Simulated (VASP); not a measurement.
# Te2Mo (R-3m) in VASP: single point with PBE

Aim: the single point of Te2Mo with PBE.

Program: VASP 6.6.1. These are calculated values, not measurements. Logs are shortened: lines on timing, memory, paths and dates and some standing lists are left out, and cuts for length are marked.

## Step 1: The cell of the first run

It takes space group R-3m (No. 166, trigonal). The conventional cell has a = 3.502 Å, b = 3.502 Å, c = 21.206 Å, α = 90.00°, β = 90.00°, γ = 120.00°. Mo (site symmetry -3m) has 6 Te at 2.73 Å and 6 Mo at 3.50 Å within 3.6 Å. Within 3.6 Å of Te (site symmetry 3m) lie 3 Mo at 2.73 Å and 6 Te at 3.50 Å.

## Step 2: Single point, PBE

Contents of INCAR:

```
PREC = Accurate
ENCUT = 500
EDIFF = 1E-6
ISMEAR = -1
SIGMA = 0.05
LREAL = False
LASPH = True
NELM = 120
ALGO = Normal
ISIF = 2
LWAVE = False
LCHARG = True
GGA = PE
LELF = True
LVHAR = True
NBANDS = 20
GGA_COMPAT = False
```

Contents of KPOINTS:

```
regular mesh
0
Gamma
  6 6 6
```

Contents of POSCAR:

```
Te2Mo
1.0
    1.7509539881      1.0109137565      7.0687660021
   -1.7509539881      1.0109137565      7.0687660021
    0.0000000000     -2.0218275126      7.0687660021
Mo Te
1 2
Direct
    0.0000000000      0.0000000000      0.0000000000
    0.2465646675      0.2465646675      0.2465646675
    0.7534353325      0.7534353325      0.7534353325
```

Potentials or basis: VASP PAW PBE potentials, release 64 (Mo_sv, Te).

On the command line:

```bash
> cat potpaw_PBE.64/Mo_sv/POTCAR potpaw_PBE.64/Te/POTCAR > POTCAR
> mpirun -np 1 vasp_std > vasp.out
```

OUTCAR:

```text
PREC = Accurate
   ENCUT = 500
   EDIFF = 1E-6
   ISMEAR = -1
   LREAL = False
   LASPH = True
   NELM = 120
   ISIF = 2
   GGA = PE

 ion  position               nearest neighbor table
   1  0.000  0.000  0.000-   3 2.73   2 2.73   3 2.73   3 2.73   2 2.73   2 2.73
   2  0.247  0.247  0.247-   1 2.73   1 2.73   1 2.73
   3  0.753  0.753  0.753-   1 2.73   1 2.73   1 2.73

  LATTYP: Found a trigonal (rhomboedric) cell.
 ALAT       =     7.3522268248
 COS(alpha) =     0.8865664121

  Lattice vectors:

 A1 = (   1.7509539881,   1.0109137565,   7.0687660021)
 A2 = (  -1.7509539881,   1.0109137565,   7.0687660021)
 A3 = (   0.0000000000,  -2.0218275126,   7.0687660021)

Analysis of symmetry for initial positions (statically):
=====================================================================
 Subroutine PRICEL returns:
 Original cell was already a primitive cell.

 Routine SETGRP: Setting up the symmetry group for a
 trigonal (rhombohedral) supercell.

 Subroutine GETGRP returns: Found 12 space group operations
 (whereof 12 operations were pure point group operations)
 out of a pool of 12 trial point group operations.

The static configuration has the point symmetry D_3d.

Analysis of symmetry for dynamics (positions and initial velocities):
=====================================================================
 Subroutine PRICEL returns:
 Original cell was already a primitive cell.

 Routine SETGRP: Setting up the symmetry group for a
 trigonal (rhombohedral) supercell.

 Subroutine GETGRP returns: Found 12 space group operations
 (whereof 12 operations were pure point group operations)
 out of a pool of 12 trial point group operations.

The dynamic configuration has the point symmetry D_3d.

 Subroutine INISYM returns: Found 12 space group operations
 (whereof 12 operations are pure point group operations),
 and found     1 'primitive' translations

----------------------------------------------------------------------------------------

                                     Primitive cell

  volume of cell :      75.0730

  direct lattice vectors                    reciprocal lattice vectors
     1.750953988  1.010913756  7.068766002     0.285558617  0.164867345  0.047155802
[... 82 lines left out ...]
   ISPIN  =      1    spin polarized calculation?
   LNONCOLLINEAR =      F non collinear calculations
   LSORBIT =      F    spin-orbit coupling
   LASPH  =      T    aspherical Exc in radial PAW
   ENCUT  =  500.0 eV  36.75 Ry    6.06 a.u.  13.40 13.40 13.40*2*pi/ulx,y,z
   NELM   =    120;   NELMIN=  2; NELMDL= -5     # of ELM steps
   EDIFF  = 0.1E-05   stopping-criterion for ELM
   LREAL  =      F    real-space projection
   EDIFFG = 0.1E-04   stopping-criterion for IOM
   NSW    =      0    number of steps for IOM
   IBRION =     -1    ionic relax: 0-MD 1-quasi-New 2-CG
   NFREE  =      0    steps in history (QN), initial steepest desc. (CG)
   ISIF   =      2    stress and relaxation
   ISYM   =      2    0-nonsym 1-usesym 2-fastsym
   POTIM  = 0.5000    time-step for ionic-motion
   TEBEG  =    0.0;   TEEND  =   0.0 temperature during run
   PSTRESS=    0.0 pullay stress
   NELECT =      26.0000    total number of electrons
   NUPDOWN=      -1.0000    fix difference up-down
   EMIN   =  10.00;   EMAX   =-10.00  energy-range for DOS
   EFERMI =   0.00;   METHOD = LEGACY
   ISMEAR =    -1;   SIGMA  =   0.05  broadening in eV -4-tet -1-fermi 0-gaus
   EFERMI_NEDOS =   21; number of points for ismear=-14 and -15
   IALGO  =     38    algorithm
   IMIX   =      4    mixing-type and parameters
     AMIX     =   0.40;   BMIX     =  1.00
     AMIX_MAG =   1.60;   BMIX_MAG =  1.00
  volume/ion in A,a.u.               =      25.02       168.87
  Fermi-wavevector in a.u.,A,eV,Ry     =   1.149665  2.172552 17.983229  1.321730
  Thomas-Fermi vector in A             =   2.286334
   LORBIT       =      0    0 simple, 1 ext, 2 COOP (PROOUT), +10 PAW based schemes
   GGA     = PE    functional components
   LHFCALC =     F    Hartree Fock is set to
   AEXX    =    0.0000 exact exchange contribution
   IVDW    =     0    specifies the selected vdW correction
   LEPSILON=     F    determine dielectric tensor
   LRPA    =     F    only Hartree local field effects (RPA)
 non-spin polarized calculation
  energy-cutoff  :      500.00
  volume of cell :       75.07
 maximum number of plane-waves:      1930
 NGX is ok and might be reduce to    54

 number of electron      25.9999999 magnetization

 Free energy of the ion-electron system (eV)
  ---------------------------------------------------
  ext. energy  EPLUGINS =         0.00000000
  ---------------------------------------------------
  free energy    TOTEN  =       -17.54481777 eV

  energy without entropy =      -17.53782657  energy(sigma->0) =      -17.54132217

 E-fermi :   8.5742     XC(G=0): -10.4584

 val. band max:        8.5643536935   @ k =  -0.3333   0.5000   0.3333
 cond. band min:       8.7118676785   @ k =   0.5000   0.3333   0.1667
 fundamental gap:      0.1475139850
 Fermi energy:         8.5742237406

 k-point     1 :       0.0000    0.0000    0.0000
  band No.  band energies     occupation
      1     -52.7239      2.00000
      2     -26.8417      2.00000
      3     -26.7812      2.00000
      4     -26.7812      2.00000
      5      -4.8792      2.00000
      6      -3.6618      2.00000
[... 541 lines left out ...]
     19      13.9219      0.00000
     20      15.5137      0.00000

 [... further k-points ...]

------------------------ aborting loop because EDIFF is reached ----------------------------------------

  FORCE on cell =-STRESS in cart. coord.  units (eV):
  Direction    XX          YY          ZZ          XY          YZ          ZX
  --------------------------------------------------------------------------------------
  -------------------------------------------------------------------------------------
  Total        0.6036650      0.6036650      1.4220588      0.0000000      0.0000000      0.0000000
  in kB       12.8831754     12.8831754     30.3490036      0.0000000      0.0000000      0.0000000
  external PRESSURE =      18.7051181 kB  Pullay stress =       0.0000000 kB

 VOLUME and BASIS-vectors are now :
 -----------------------------------------------------------------------------
  energy-cutoff  :      500.00
  volume of cell :       75.07
      direct lattice vectors                 reciprocal lattice vectors
     1.750953988  1.010913756  7.068766002     0.285558617  0.164867345  0.047155802
    -1.750953988  1.010913756  7.068766002    -0.285558617  0.164867345  0.047155802
     0.000000000 -2.021827513  7.068766002     0.000000000 -0.329734689  0.047155802

 POSITION                                       TOTAL-FORCE (eV/Angst)
 -----------------------------------------------------------------------------------
      0.00000      0.00000      0.00000         0.000000      0.000000      0.000000
      0.00000      0.00000      5.22872        -0.000000     -0.000000     -0.266229
      0.00000      0.00000     15.97757        -0.000000      0.000000      0.266229
 -----------------------------------------------------------------------------------
    total drift:                               -0.000000     -0.000000      0.000000

  FREE ENERGIE OF THE ION-ELECTRON SYSTEM (eV)
  ---------------------------------------------------
  free  energy   TOTEN  =       -17.5448177733 eV

  energy  without entropy=      -17.5378265738  energy(sigma->0) =      -17.54132217
```

OSZICAR:

```text
N       E                     dE             d eps       ncg     rms          rms(c)
DAV:   1     0.156639586310E+03    0.15664E+03   -0.12142E+04  1368   0.114E+03
DAV:   2    -0.118737970954E+02   -0.16851E+03   -0.16427E+03  1600   0.276E+02
DAV:   3    -0.180746165565E+02   -0.62008E+01   -0.61207E+01  1536   0.468E+01
DAV:   4    -0.181654413702E+02   -0.90825E-01   -0.90719E-01  1592   0.599E+00
DAV:   5    -0.181670570518E+02   -0.16157E-02   -0.16156E-02  1568   0.738E-01    0.150E+01
DAV:   6    -0.178008507287E+02    0.36621E+00   -0.43681E+00  1360   0.114E+01    0.638E+00
DAV:   7    -0.176752691570E+02    0.12558E+00   -0.30628E+00  1364   0.791E+00    0.402E+00
DAV:   8    -0.175446662965E+02    0.13060E+00   -0.62498E-01  1384   0.407E+00    0.130E+00
DAV:   9    -0.175457917610E+02   -0.11255E-02   -0.32609E-02  1492   0.995E-01    0.471E-01
DAV:  10    -0.175448379919E+02    0.95377E-03   -0.79273E-03  1396   0.595E-01    0.157E-01
DAV:  11    -0.175448516673E+02   -0.13675E-04   -0.28509E-04  1492   0.105E-01    0.643E-02
DAV:  12    -0.175448166283E+02    0.35039E-04   -0.50705E-05  1428   0.491E-02    0.414E-02
DAV:  13    -0.175448177721E+02   -0.11438E-05   -0.12904E-05  1432   0.219E-02    0.710E-03
DAV:  14    -0.175448177733E+02   -0.11869E-08   -0.75259E-07   824   0.534E-03
   1 F= -.17544818E+02 E0= -.17541322E+02  d E =-.699120E-02
```

It took 3.7 min on 1 thread of Intel Xeon (Emerald Rapids), shared host; peak memory 0.39 GiB.

Results:

- Free energy: -17.5448 eV
- Pressure: 1.9 GPa
- Largest force: 0.266 eV/Å
- Band gap on the k mesh: 0.02 eV (least direct gap 0.39 eV)

Forces in eV/Å, atoms in the order of the input:
```
Mo   0.000  0.000  0.000
Te   0.000  0.000 -0.266
Te   0.000  0.000  0.266
```

Stress tensor (GPa, compression positive):
```
1.29 0.00 0.00
0.00 1.29 0.00
0.00 0.00 3.03
```

Caveat: the smearing spreads over this small gap; spin-orbit coupling is left out, which moves the levels of the heavy elements.

The gap in the log of VASP goes by the Fermi energy; the results here count the filled bands.